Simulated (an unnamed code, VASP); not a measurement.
# One calculation of Hf4N, two programs

Contents of INCAR:

```
PREC = Accurate ; ENCUT = 520
EDIFF = 1E-6 ; ISMEAR = 0
SIGMA = 0.1 ; LREAL = F
LASPH = T ; NELM = 100
ALGO = Normal ; ISIF = 2
LWAVE = F ; LCHARG = F
LDIPOL = T ; IDIPOL = 3
DIPOL = 0.5 0.5 0.312 ; GGA = PE
IVDW = 12 ; NBANDS = 56
```

The input KPOINTS:

```
regular mesh
0
Gamma
  4 6 1
```

The input POSCAR:

```
Hf4N
1.0
    6.3423521406      0.0000000000      0.0000000000
    0.0000000000      5.0167614026      0.0000000000
    0.0000000000      0.0000000000     22.1665201410
Hf N
8 2
Direct
    0.0000000000      0.7500000000      0.1804523206
    0.5000000000      0.7500000000      0.1804523206
    0.2500000000      0.2500000000      0.2217506242
    0.7500000000      0.2500000000      0.2217506242
    0.2500000000      0.7500000000      0.2964821324
    0.7500000000      0.7500000000      0.2964821324
    0.0000000000      0.2500000000      0.3368377216
    0.5000000000      0.2500000000      0.3368377216
    0.2500000000      0.5000000000      0.4992448102
    0.2500000000      0.5000000000      0.5488691984
```

Input for the unnamed code:

```yaml
crystal:
  lattice:
    - [6.3423521406, 0.0, 0.0]
    - [0.0, 5.0167614026, 0.0]
    - [0.0, 0.0, 22.166520141]
  atoms:
    - { symbol: Hf, position: [0.0, 0.75, 0.1804523206] }
    - { symbol: Hf, position: [0.5, 0.75, 0.1804523206] }
    - { symbol: Hf, position: [0.25, 0.25, 0.2217506242] }
    - { symbol: Hf, position: [0.75, 0.25, 0.2217506242] }
    - { symbol: Hf, position: [0.25, 0.75, 0.2964821324] }
    - { symbol: Hf, position: [0.75, 0.75, 0.2964821324] }
    - { symbol: Hf, position: [0.0, 0.25, 0.3368377216] }
    - { symbol: Hf, position: [0.5, 0.25, 0.3368377216] }
    - { symbol: "N", position: [0.25, 0.5, 0.4992448102] }
    - { symbol: "N", position: [0.25, 0.5, 0.5488691984] }
basis:
  ecutwfc: 420
kpoints:
  mp_grid: { grid: [4, 6, 1] }
hamiltonian:
  xc: pbe
  dispersion: d3bj
scf:
  occupations: { method: gaussian, width: 0.1 }
output:
  forces: true
  eigenvalues: true
efield:
  axis: 3
  dipole_correction: true
  ramp_width: 0.04
```

Alike in both runs: task single point; functional PBE; dispersion D3(BJ); k mesh 4 × 6 × 1; occupations gaussian, width 0.1 eV; no spin polarisation.

|  | VASP | unnamed code |
| --- | --- | --- |
| version | VASP 6.6.1 | unnamed code |
| potentials or method | VASP PAW PBE potentials, release 64 (Hf_pv, N) | scalar-relativistic, plane waves, PAW |
| plane-wave cutoff (eV) | 520 | 420 |
| valence electrons in the cell | 90 | 218 |

```tsv
	VASP	unnamed code	unnamed code less VASP
gap on the k mesh at the Fermi level (eV)	none	none	-
rms of the force components (eV/Å)	0.567	0.112	-0.4546
```

Atom by atom the forces differ by 0.463 eV/Å (rms over components). A gap of «none» marks a metal or a gap that the smearing closes. One of these differences is far larger than is usual between the two programs; its cause wasn't traced. VASP's potentials hold 90 valence electrons a cell and the unnamed code's 218, so a difference there can come from the potentials and not from the codes.

Spin-orbit coupling is off throughout. Noted on VASP's run: the standard files for N, O and F lose accuracy on very short bonds.

Time and hardware:

|  | unnamed code | VASP |
| --- | --- | --- |
| wall time | 61 s | not given |
| run on | 4 threads | 1 core |
| processor | Arm Neoverse N1 | Intel Xeon 6975P-C (Granite Rapids) |
| launch command | `dft run input.yaml --threads 4 --pin off --max-ram 12288MiB --backend cpu --events-out ev --progress --plain --runs-dir out` | `mpirun -np 1 vasp_std > vasp.out` |

Each run was timed once on a shared host, so it is rough. A time includes anything else that the run computed. The unnamed code was a development build. These times show the scale of the cost.
